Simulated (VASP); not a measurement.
A run of VASP 6.6.1 is set up as follows.

Contents of POSCAR:

```
Ba
1.0
    0.0000000000      3.2326650000      3.2326650000
    3.2326650000      0.0000000000      3.2326650000
    3.2326650000      3.2326650000      0.0000000000
Ba
1
Direct
    0.0000000000      0.0000000000      0.0000000000
```

INCAR.step1

```
SYSTEM = Ba
PREC = Accurate
ENCUT = 600
ISMEAR = -1
SIGMA = 0.1
LREAL = .False.
LASPH = .True.
NELM = 80
GGA = PE
ALGO = Normal
EDIFF = 1E-4
LWAVE = .True.
LCHARG = .False.
```

INCAR.step2

```
SYSTEM = Ba
PREC = Accurate
ENCUT = 600
EDIFF = 1E-6
ISMEAR = -1
SIGMA = 0.1
LREAL = .False.
LASPH = .True.
NELM = 80
ALGO = Normal
ISIF = 3
LWAVE = .False.
LCHARG = .False.
METAGGA = R2SCAN
LMIXTAU = .True.
IBRION = 2
NSW = 80
EDIFFG = -0.01
PSTRESS = 300.0
ISTART = 1
```

The input KPOINTS:

```
Automatic mesh
0
Gamma
  7 7 7
  0 0 0
```

Potentials or basis: VASP PAW PBE potentials, release 64 (Ba_sv).

The run is started by

```bash
$ cat potpaw_PBE.64/Ba_sv/POTCAR > POTCAR
$ cp INCAR.step1 INCAR
$ mpirun -np 1 vasp_std > vasp.out
$ cp INCAR.step2 INCAR
$ mpirun -np 1 vasp_std > vasp.out
```

Q: Predict the relaxed volume.

A: 25.09 Å³/atom.

Q: Predict the band gap on the k mesh.

A: Zero (bands 5 and 6 overlap by 3.48 eV).

Q: Estimate the space group after relaxing (to 0.1 Å).

A: Fm-3m (No. 225).

Step by step:
```tsv
step	energy change (eV)	largest force (eV/Å)	pressure (GPa)	volume (Å³)
1	0.0000	0.0000	0.04	67.56
2	200.0333	0.0000	16353.60	4.02
3	0.0060	0.0000	0.51	63.93
4	0.0206	0.0000	0.97	60.76
5	1.6117	0.0000	24.64	26.51
6	14.9343	0.0000	546.88	11.95
7	1.7041	0.0000	26.70	25.93
8	1.8533	0.0000	29.98	25.09
```

Caveat: the cell is relaxed towards a set pressure, so the run minimises the enthalpy, not the energy; the volume moved by over 15 % at a fixed basis, so the end points are rough; the PAW data sets were made with another functional, which shifts forces and pressure a little; spin-orbit coupling is left out, which moves the levels of the heavy elements.

Run time: the r2SCAN cell relaxation behind this needed 13 min on one MPI rank of Intel Xeon Platinum 8259CL (Skylake/Cascade Lake). The host was shared with other jobs.
